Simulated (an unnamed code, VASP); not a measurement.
# GaP: VASP beside the unnamed code

```
CELL_PARAMETERS angstrom
0.02629 2.72444 2.72444
2.72444 0.02629 2.72444
2.72444 2.72444 0.02629
ATOMIC_POSITIONS crystal
Ga 0.00065 0.00065 0.00065
P 0.24935 0.24935 0.24935
```

Change from the starting cell: epitaxial_111 strain -1.0%.

Alike in both runs: task single point; functional r2SCAN; k mesh 8 × 8 × 8; non-collinear spin, spin-orbit coupling.

|  | VASP | unnamed code |
| --- | --- | --- |
| version | VASP 6.6.1 | unnamed code |
| potentials or method | VASP PAW PBE potentials, release 64 (Ga_d, P) | plane waves, PAW |
| plane-wave cutoff (eV) | 520 | 500 |
| occupations | gaussian, width 0.01 eV | fixed |
| valence electrons in the cell | 18 | 18 |

|  | VASP | unnamed code | unnamed code less VASP |
| --- | --- | --- | --- |
| pressure (GPa) | 1.4 | 1.4 | +0.05 |
| traceless stress, the component that is largest in VASP (GPa) | -0.74 | -0.73 | +0.007 |

VASP's potentials were made for PBE, not for r2SCAN.

Time and hardware:

- unnamed code: 11 s of wall time on 1 NVIDIA H100 GPU, with 2 threads of an AMD EPYC 7R13 (Zen 3).

Each run was timed once on a host shared with other jobs, which can slow it. A time includes anything else that the run computed. The unnamed code was a development build.
